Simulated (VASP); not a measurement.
Wanted: the native input for a VASP 6.6.1 run.

| Quantity | Value |
| --- | --- |
| Task | single point |
| Functional | LDA |
| Potentials or basis | VASP PAW LDA potentials, release 64 (Ru_pv, Te) |
| Cutoff | 500 eV |
| k mesh | 5 × 5 × 5 |
| Occupations | gaussian, width 0.05 eV |
| Spin | collinear spin, ferrimagnetic start |
| Starting moments | [2.16, -0.25] μB |
| Hubbard terms | Ru d U = 6.0 eV, J = 0.9 eV |
| Dipole correction | no |
| LDAUTYPE | 1 |
| Hund's J | 0.9 |
| Further INCAR settings | ALGO = Normal; EDIFF = 1e-06; NBANDS = 21 |

The structure of TeRu lies in POSCAR:

```
TeRu
1.0
    0.0000000000      3.1139297200      3.1139297200
    3.1139297200      0.0000000000      3.1139297200
    3.1139297200      3.1139297200      0.0000000000
Ru Te
1 1
Direct
    0.0000000000      0.0000000000      0.0000000000
    0.2500000000      0.2500000000      0.2500000000
```

One way to write it, as run:

INCAR

```
PREC     = Accurate       # precision mode
ENCUT    = 500            # plane-wave cutoff, eV
EDIFF    = 1E-6           # SCF threshold, eV
ISMEAR   = 0              # smearing method
SIGMA    = 0.05           # smearing width, eV
LREAL    = F              # projectors in reciprocal space
LASPH    = T              # aspherical terms in the spheres
NELM     = 200            # most SCF steps
ALGO     = Normal         # electronic algorithm
ISIF     = 2              # what is computed and relaxed
LWAVE    = F              # write WAVECAR
LCHARG   = T              # write CHGCAR
ISPIN    = 2              # spin polarisation
MAGMOM   = 2.16 -0.25     # initial moments
LORBIT   = 11             # projections on sites
LMAXMIX  = 4              # l up to which the mixer works
LDAU     = T              # DFT+U
LDAUTYPE = 1            
LDAUL    = 2 -1           # shell
LDAUU    = 6 0            # U, eV
LDAUJ    = 0.9 0        
LDAUPRINT= 1            
GGA      = CA             # functional
LELF     = T              # ELF
LVHAR    = T            
NBANDS   = 21             # bands
GGA_COMPAT= F
```

KPOINTS

```
Automatic mesh
0
Gamma
  5 5 5
```

Potentials or basis: VASP PAW LDA potentials, release 64 (Ru_pv, Te).

The run is started by

```sh
$ cat potpaw_LDA.64/Ru_pv/POTCAR potpaw_LDA.64/Te/POTCAR > POTCAR
$ mpirun -np 1 vasp_std > vasp.out
```

It gave:

| Quantity | Value |
| --- | --- |
| Pressure | -3.5 GPa |
| Band gap on the k mesh | zero (filled and empty bands overlap) |
| Net moment | 2.00 μB per cell |
| Site moments | Ru +2.01; Te -0.20 μB |
| Valence electrons inside the program's atomic spheres | Ru 12.50; Te 3.42 |

Caveat: the cell stands under tension; spin-orbit coupling is left out, which moves the levels of the heavy elements; the U is typed as a test and isn't derived for this compound.

Wall time 23 s on 1 thread of Intel Xeon 8481C (shared host), peak memory 0.17 GiB.
